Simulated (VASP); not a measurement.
Set up this calculation in VASP 6.6.1, as the native input.

| Property | Result |
| --- | --- |
| Task | single point |
| Functional | PBEsol |
| Potentials or basis | VASP PAW PBE potentials, release 64 (In_d, P, Al, As) |
| Cutoff | 400 eV |
| k mesh | 6 × 6 × 2 |
| Occupations | fermi-dirac, width 0.05 eV |
| Spin | no spin polarisation |
| Dipole correction | no |
| Further INCAR settings | ALGO = Normal; EDIFF = 1e-06; NBANDS = 61 |

The structure of AlIn5AsP5 (an interface model) lies in POSCAR:

```
AlIn5AsP5
1.0
    2.8370490000     -2.8370490000      0.0000000000
    0.0000000000      2.8370490000     -2.8370490000
   11.9429390000     11.9429390000     11.9429390000
In P Al As
5 5 1 1
Direct
    0.0000000000      0.0000000000      0.0000000000
    0.0000000000      0.0000000000      0.5049800000
    0.3333330000      0.6666670000      0.1683270000
    0.3333330000      0.6666670000      0.6733060000
    0.6666670000      0.3333330000      0.3366530000
    0.0000000000      0.0000000000      0.1262450000
    0.0000000000      0.0000000000      0.6312250000
    0.3333330000      0.6666670000      0.2945720000
    0.3333330000      0.6666670000      0.7995510000
    0.6666670000      0.3333330000      0.4628980000
    0.6666670000      0.3333330000      0.8416330000
    0.6666670000      0.3333330000      0.9604080000
```

One way to write it, as run:

INCAR

```
SYSTEM = AlIn5AsP5
PREC = Accurate ; ENCUT = 400
EDIFF = 1E-6 ; ISMEAR = -1
SIGMA = 0.05 ; LREAL = .False.
LASPH = .True. ; NELM = 120
ALGO = Normal ; ISIF = 2
LWAVE = .False. ; LCHARG = .True.
GGA = PS ; LELF = .True.
LVHAR = .True. ; NBANDS = 61
GGA_COMPAT = .False.
```

KPOINTS

```
Automatic mesh
0
Gamma
  6 6 2
  0 0 0
```

Potentials or basis: VASP PAW PBE potentials, release 64 (In_d, P, Al, As).

Launch:

```sh
$ cat potpaw_PBE.64/In_d/POTCAR potpaw_PBE.64/P/POTCAR potpaw_PBE.64/Al/POTCAR potpaw_PBE.64/As/POTCAR > POTCAR
$ mpirun -np 1 vasp_std > vasp.out
```

It gave:

```yaml
Pressure: 3.6 GPa
Largest_force: 1.590 eV/Å
Band_gap_on_the_k_mesh: 0.78 eV
```

Caveat: semilocal functionals underestimate gaps, and a narrow one can read as zero; the PAW data sets were made with another functional, which shifts forces and pressure a little; spin-orbit coupling is left out, which moves the levels of the heavy elements.

Wall time 120 s on 1 thread of Intel(R) Xeon(R) 6975P-C (Granite Rapids) (shared host), peak memory 0.4 GiB.
